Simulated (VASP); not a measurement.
Runs of VASP 6.6.1 on TiSb. The structure is that of space group P6_3/mmc (No. 194), or close to it. The cells are those of the table. 

```tsv
cell	gap on the mesh (eV)	pressure (GPa)
a = 4.037, b = 4.037, c = 6.252 Å, angles 90.0, 90.0, 120.0°, 4 atoms	none	0.0
a = 3.843, b = 3.843, c = 6.060 Å, angles 90.0, 90.0, 120.0°, 4 atoms	none	16.2
a = 4.020, b = 4.020, c = 6.314 Å, angles 90.0, 90.0, 120.0°, 4 atoms	none	(a)
a = 3.952, b = 3.952, c = 6.123 Å, angles 90.0, 90.0, 120.0°, 4 atoms	none	(b)
a = 4.070, b = 4.070, c = 6.128 Å, angles 90.0, 90.0, 120.0°, 4 atoms	none	0.6
a = 3.898, b = 3.898, c = 6.090 Å, angles 90.0, 90.0, 120.0°, 4 atoms	none	11.2
```

Alike in all rows: task single point; level r2SCAN; potentials or basis VASP PAW PBE potentials, release 64 (Ti_sv, Sb); no spin polarisation; k mesh 12 × 12 × 8; cutoff (eV) 520; smearing gaussian 0.1 eV.

Problem. Estimate the missing entries.

Solution. (a) -0.3; (b) 7.0.

Caveats: the PAW data sets were made with another functional, which shifts forces and pressure a little; spin-orbit coupling is left out, which moves the levels of the heavy elements; the cell stands under pressure (at least some runs).

A k mesh can miss the band edges, and the runs leave out spin-orbit coupling on Sb.

A gap of «none» marks levels without a gap at the run's occupations.

Timing: 6 timed runs behind this (r2SCAN single point; inputs of 4 atoms) took 5.5 to 14 min of wall time each (median 9.7 min), on one MPI rank of Intel Xeon 6975P-C (Granite Rapids). Launch command: `mpirun -np 1 vasp_std > vasp.out`. The hosts were shared with other jobs, which can slow a run.
